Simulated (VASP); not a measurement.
# Si3C4 (P6_3/m) in VASP: single point with PBE

Aim: the single point of Si3C4 with PBE.

All numbers are computed with VASP 6.6.1; they aren't measurements. Logs are shortened: lines on timing, memory, paths and dates and some standing lists are left out, and cuts for length are marked.

## 1. The cell of the first run

The structure is hexagonal, space group P6_3/m (No. 176). Conventional cell: a = 8.158 Å, b = 8.158 Å, c = 3.136 Å, α = 90.00°, β = 90.00°, γ = 120.00°. Si (site symmetry m) has 4 C at 1.85 to 1.87 Å within 2.5 Å. C (site symmetry -6) has 3 Si at 1.87 Å within 2.5 Å. C (site symmetry m) has 3 Si at 1.85 to 1.86 Å within 2.5 Å.

## 2. Single point, PBE

Input file INCAR:

```
ALGO = Normal
EDIFF = 1E-6
ENCUT = 600
GGA = PE
GGA_COMPAT = F
ISIF = 2
ISMEAR = 0
LASPH = T
LCHARG = T
LELF = T
LREAL = F
LVHAR = T
LWAVE = F
NBANDS = 41
NELM = 120
PREC = Accurate
SIGMA = 0.2
```

Input file KPOINTS:

```
k-points
0
Gamma
  3 3 5
```

Input file POSCAR:

```
Si3C4
1.0
    8.1579488939      0.0000000000      0.0000000000
   -4.0789744469      7.0649909849      0.0000000000
    0.0000000000      0.0000000000      3.1363896513
Si C
6 8
Direct
    0.2110390613      0.4018259003      0.2500000000
    0.1907868390      0.7889609387      0.2500000000
    0.5981740997      0.8092131610      0.2500000000
    0.4018259003      0.1907868390      0.7500000000
    0.7889609387      0.5981740997      0.7500000000
    0.8092131610      0.2110390613      0.7500000000
    0.3333333333      0.6666666667      0.2500000000
    0.2850396837      0.3365798905      0.7500000000
    0.0515402068      0.7149603163      0.7500000000
    0.6634201095      0.9484597932      0.7500000000
    0.6666666667      0.3333333333      0.7500000000
    0.7149603163      0.6634201095      0.2500000000
    0.9484597932      0.2850396837      0.2500000000
    0.3365798905      0.0515402068      0.2500000000
```

Potentials or basis: VASP PAW PBE potentials, release 64 (Si, C).

On the command line:

```console
$ cat potpaw_PBE.64/Si/POTCAR potpaw_PBE.64/C/POTCAR > POTCAR
$ mpirun -np 1 vasp_std > vasp.out
```

OUTCAR:

```text
EDIFF = 1E-6
   ENCUT = 600
   GGA = PE
   ISIF = 2
   ISMEAR = 0
   LASPH = T
   LREAL = F
   NELM = 120
   PREC = Accurate

 ion  position               nearest neighbor table
   1  0.211  0.402  0.250-   8 1.85   8 1.85  13 1.86   7 1.87
   2  0.191  0.789  0.250-   9 1.85   9 1.85  14 1.86   7 1.87
   3  0.598  0.809  0.250-  10 1.85  10 1.85  12 1.86   7 1.87
   4  0.402  0.191  0.750-  14 1.85  14 1.85   8 1.86  11 1.87
   5  0.789  0.598  0.750-  12 1.85  12 1.85   9 1.86  11 1.87
   6  0.809  0.211  0.750-  13 1.85  13 1.85  10 1.86  11 1.87
   7  0.333  0.667  0.250-   2 1.87   3 1.87   1 1.87
   8  0.285  0.337  0.750-   1 1.85   1 1.85   4 1.86
   9  0.052  0.715  0.750-   2 1.85   2 1.85   5 1.86
  10  0.663  0.948  0.750-   3 1.85   3 1.85   6 1.86
  11  0.667  0.333  0.750-   6 1.87   4 1.87   5 1.87
  12  0.715  0.663  0.250-   5 1.85   5 1.85   3 1.86
  13  0.948  0.285  0.250-   6 1.85   6 1.85   1 1.86
  14  0.337  0.052  0.250-   4 1.85   4 1.85   2 1.86

  LATTYP: Found a hexagonal cell.
 ALAT       =     8.1579488939
 C/A-ratio  =     0.3844581147

  Lattice vectors:

 A1 = (   8.1579488939,   0.0000000000,   0.0000000000)
 A2 = (  -4.0789744469,   7.0649909849,   0.0000000000)
 A3 = (   0.0000000000,   0.0000000000,   3.1363896513)

Analysis of symmetry for initial positions (statically):
=====================================================================
 Subroutine PRICEL returns:
 Original cell was already a primitive cell.

 Routine SETGRP: Setting up the symmetry group for a
 hexagonal supercell.

 Subroutine GETGRP returns: Found 12 space group operations
 (whereof  6 operations were pure point group operations)
 out of a pool of 24 trial point group operations.

The static configuration has the point symmetry S_6 .
 The point group associated with its full space group is C_6h.

Analysis of symmetry for dynamics (positions and initial velocities):
=====================================================================
 Subroutine PRICEL returns:
 Original cell was already a primitive cell.

 Routine SETGRP: Setting up the symmetry group for a
 hexagonal supercell.

 Subroutine GETGRP returns: Found 12 space group operations
 (whereof  6 operations were pure point group operations)
 out of a pool of 24 trial point group operations.

The dynamic configuration has the point symmetry S_6 .
 The point group associated with its full space group is C_6h.

 Subroutine INISYM returns: Found 12 space group operations
 (whereof  6 operations are pure point group operations),
 and found     1 'primitive' translations

----------------------------------------------------------------------------------------

                                     Primitive cell

  volume of cell :     180.7684

  direct lattice vectors                    reciprocal lattice vectors
     8.157948894  0.000000000  0.000000000     0.122579831  0.070771499  0.000000000
    -4.078974447  7.064990985  0.000000000     0.000000000  0.141542997  0.000000000
     0.000000000  0.000000000  3.136389651     0.000000000  0.000000000  0.318837935

  length of vectors
     8.157948894  8.157948894  3.136389651     0.141542997  0.141542997  0.318837935

  position of ions in fractional coordinates (direct lattice)
     0.211039061  0.401825900  0.250000000
     0.190786839  0.788960939  0.250000000
     0.598174100  0.809213161  0.250000000
     0.401825900  0.190786839  0.750000000
     0.788960939  0.598174100  0.750000000
     0.809213161  0.211039061  0.750000000
     0.333333333  0.666666667  0.250000000
     0.285039684  0.336579890  0.750000000
     0.051540207  0.714960316  0.750000000
     0.663420110  0.948459793  0.750000000
     0.666666667  0.333333333  0.750000000
     0.714960316  0.663420110  0.250000000
     0.948459793  0.285039684  0.250000000
     0.336579890  0.051540207  0.250000000

  ion indices of the primitive-cell ions
   primitive index   ion index
                 1           1
                 2           2
                 3           3
                 4           4
                 5           5
                 6           6
                 7           7
                 8           8
                 9           9
                10          10
                11          11
                12          12
                13          13
                14          14

----------------------------------------------------------------------------------------

 KPOINTS: k-points

Automatic generation of k-mesh.
 Grid dimensions read from file:
 generate k-points for:    3    3    5

 Generating k-lattice:

  Cartesian coordinates                     Fractional coordinates (reciprocal lattice)
     0.040859944  0.023590500  0.000000000     0.333333333  0.000000000  0.000000000
     0.000000000  0.047180999  0.000000000     0.000000000  0.333333333  0.000000000
     0.000000000  0.000000000  0.063767587     0.000000000  0.000000000  0.200000000

  Length of vectors
     0.047180999  0.047180999  0.063767587

  Shift w.r.t. Gamma in fractional coordinates (k-lattice)
     0.000000000  0.000000000  0.000000000

 Subroutine IBZKPT returns following result:
 ===========================================

 Found      9 irreducible k-points:

 Following reciprocal coordinates:
            Coordinates               Weight
  0.000000  0.000000  0.000000      1.000000
  0.333333 -0.000000  0.000000      6.000000
  0.333333  0.333333  0.000000      2.000000
  0.000000  0.000000  0.200000      2.000000
  0.333333 -0.000000  0.200000     12.000000
  0.333333  0.333333  0.200000      4.000000
  0.000000  0.000000  0.400000      2.000000
  0.333333 -0.000000  0.400000     12.000000
  0.333333  0.333333  0.400000      4.000000
   k-points           NKPTS =      9   k-points in BZ     NKDIM =      9   number of bands    NBANDS=     41
   number of dos      NEDOS =    301   number of ions     NIONS =     14
   total plane-waves  NPLWV = 137200
   dimension x,y,z NGX =    70 NGY =   70 NGZ =   28
   dimension x,y,z NGXF=   140 NGYF=  140 NGZF=   56
   ions per type =               6   8
   NGX,Y,Z   is equivalent  to a cutoff of  14.26, 14.26, 14.84 a.u.
   NGXF,Y,Z  is equivalent  to a cutoff of  28.53, 28.53, 29.68 a.u.
 SYSTEM =  unknown system
   PREC   = accura    normal or accurate (medium, high low for compatibility)
   ISTART =      0    job   : 0-new  1-cont  2-samecut
   ICHARG =      2    charge: 1-file 2-atom 10-const
   ISPIN  =      1    spin polarized calculation?
   LNONCOLLINEAR =      F non collinear calculations
   LSORBIT =      F    spin-orbit coupling
   LASPH  =      T    aspherical Exc in radial PAW
   ENCUT  =  600.0 eV  44.10 Ry    6.64 a.u.  16.29 16.29  6.26*2*pi/ulx,y,z
   NELM   =    120;   NELMIN=  2; NELMDL= -5     # of ELM steps
   EDIFF  = 0.1E-05   stopping-criterion for ELM
   LREAL  =      F    real-space projection
   EDIFFG = 0.1E-04   stopping-criterion for IOM
   NSW    =      0    number of steps for IOM
   IBRION =     -1    ionic relax: 0-MD 1-quasi-New 2-CG
   NFREE  =      0    steps in history (QN), initial steepest desc. (CG)
   ISIF   =      2    stress and relaxation
   ISYM   =      2    0-nonsym 1-usesym 2-fastsym
   POTIM  = 0.5000    time-step for ionic-motion
   TEBEG  =    0.0;   TEEND  =   0.0 temperature during run
   PSTRESS=    0.0 pullay stress
   NELECT =      56.0000    total number of electrons
   NUPDOWN=      -1.0000    fix difference up-down
   EMIN   =  10.00;   EMAX   =-10.00  energy-range for DOS
   EFERMI =   0.00;   METHOD = LEGACY
   ISMEAR =     0;   SIGMA  =   0.20  broadening in eV -4-tet -1-fermi 0-gaus
   EFERMI_NEDOS =   21; number of points for ismear=-14 and -15
   IALGO  =     38    algorithm
   IMIX   =      4    mixing-type and parameters
     AMIX     =   0.40;   BMIX     =  1.00
     AMIX_MAG =   1.60;   BMIX_MAG =  1.00
  volume/ion in A,a.u.               =      12.91        87.13
  Fermi-wavevector in a.u.,A,eV,Ry     =   1.107720  2.093287 16.694940  1.227043
  Thomas-Fermi vector in A             =   2.244238
   LORBIT       =      0    0 simple, 1 ext, 2 COOP (PROOUT), +10 PAW based schemes
   GGA     = PE    functional components
   LHFCALC =     F    Hartree Fock is set to
   AEXX    =    0.0000 exact exchange contribution
   IVDW    =     0    specifies the selected vdW correction
   LEPSILON=     F    determine dielectric tensor
   LRPA    =     F    only Hartree local field effects (RPA)
 non-spin polarized calculation
 Gauss-broadening in eV      SIGMA  =   0.20
  energy-cutoff  :      600.00
  volume of cell :      180.77
 maximum number of plane-waves:      6060
 NGX is ok and might be reduce to    70

 number of electron      56.0000000 magnetization

 Free energy of the ion-electron system (eV)
  ---------------------------------------------------
  ext. energy  EPLUGINS =         0.00000000
  ---------------------------------------------------
  free energy    TOTEN  =       -96.29260557 eV

  energy without entropy =      -96.11499368  energy(sigma->0) =      -96.20379963

 E-fermi :   4.8447     XC(G=0):  -9.9679

 val. band max:        4.8302175570   @ k =   0.3333   0.3333   0.4000
 cond. band min:       4.8630870733   @ k =   0.0000   0.0000   0.2000
 fundamental gap:      0.0328695163
 Fermi energy:         4.8447386816

 k-point     1 :       0.0000    0.0000    0.0000
  band No.  band energies     occupation
      1      -9.5285      2.00000
      2      -8.0412      2.00000
      3      -8.0412      2.00000
      4      -7.6585      2.00000
      5      -7.1056      2.00000
      6      -7.1056      2.00000
[... 32 lines left out ...]
     39      11.6495      0.00000
[... 343 lines left out ...]
     39      11.3092      0.00000
     40      11.7128      0.00000
 [bands above 40 left out]

------------------------ aborting loop because EDIFF is reached ----------------------------------------

  FORCE on cell =-STRESS in cart. coord.  units (eV):
  Direction    XX          YY          ZZ          XY          YZ          ZX
  --------------------------------------------------------------------------------------
  -------------------------------------------------------------------------------------
  Total       -1.0314388     -1.0314388     -0.1494518     -0.0000061      0.0000000      0.0000000
  in kB       -9.1417942     -9.1417942     -1.3246130     -0.0000538      0.0000000      0.0000000
  external PRESSURE =      -6.5360671 kB  Pullay stress =       0.0000000 kB

 VOLUME and BASIS-vectors are now :
 -----------------------------------------------------------------------------
  energy-cutoff  :      600.00
  volume of cell :      180.77
      direct lattice vectors                 reciprocal lattice vectors
     8.157948894  0.000000000  0.000000000     0.122579831  0.070771499  0.000000000
    -4.078974447  7.064990985  0.000000000     0.000000000  0.141542997  0.000000000
     0.000000000  0.000000000  3.136389651     0.000000000  0.000000000  0.318837935

 POSITION                                       TOTAL-FORCE (eV/Angst)
 -----------------------------------------------------------------------------------
      0.08261      2.83890      0.78410        -0.010825     -0.001874     -0.000000
     -1.66172      5.57400      0.78410         0.003790      0.010312     -0.000000
      1.57911      5.71708      0.78410         0.007035     -0.008438     -0.000000
      2.49986      1.34791      2.35229        -0.007035      0.008438     -0.000000
      3.99637      4.22609      2.35229         0.010825      0.001874     -0.000000
      5.74070      1.49099      2.35229        -0.003790     -0.010312     -0.000000
     -0.00000      4.70999      0.78410         0.000000      0.000000      0.000000
      0.95244      2.37793      2.35229         0.012391      0.022794     -0.000000
     -2.49584      5.05119      2.35229         0.013545     -0.022128     -0.000000
      1.54340      6.70086      2.35229        -0.025936     -0.000666      0.000000
      4.07897      2.35500      2.35229         0.000000      0.000000     -0.000000
      3.12654      4.68706      0.78410        -0.012391     -0.022794      0.000000
      6.57482      2.01380      0.78410        -0.013545      0.022128      0.000000
      2.53557      0.36413      0.78410         0.025936      0.000666      0.000000
 -----------------------------------------------------------------------------------
    total drift:                                0.000000      0.000000     -0.000000

  FREE ENERGIE OF THE ION-ELECTRON SYSTEM (eV)
  ---------------------------------------------------
  free  energy   TOTEN  =       -96.2926055738 eV

  energy  without entropy=      -96.1149936827  energy(sigma->0) =      -96.20379963
```

It took 2.5 min on 1 thread of Intel Xeon 8481C, shared host; peak memory 0.36 GiB.

Results:

* Free energy: -96.2926 eV
* Pressure: -0.7 GPa
* Largest force: 0.026 eV/Å
* Band gap on the k mesh: zero (bands 28 and 29 overlap by 0.73 eV)

Forces on the atoms (eV/Å):
```
Si  -0.011 -0.002  0.000
Si   0.004  0.010  0.000
Si   0.007 -0.008  0.000
Si  -0.007  0.008  0.000
Si   0.011  0.002  0.000
Si  -0.004 -0.010  0.000
C    0.000  0.000  0.000
C    0.012  0.023  0.000
C    0.014 -0.022  0.000
C   -0.026 -0.001  0.000
C    0.000  0.000  0.000
C   -0.012 -0.023  0.000
C   -0.014  0.022  0.000
C    0.026  0.001  0.000
```

Levels at points of the mesh, in eV from the Fermi level:
```tsv
k point	band 25	band 26	band 27	band 28	band 29	band 30
(0.00, 0.00, 0.00)	-1.20	0.18	0.18	0.61	0.61	1.06
```

Caveat: the k points lie up to 0.40 Å⁻¹ apart, too coarse for converged energies and pressures of a metal; semilocal functionals underestimate gaps, and a narrow one can read as zero.

The gap in the log of VASP goes by the Fermi energy; the results here count the filled bands.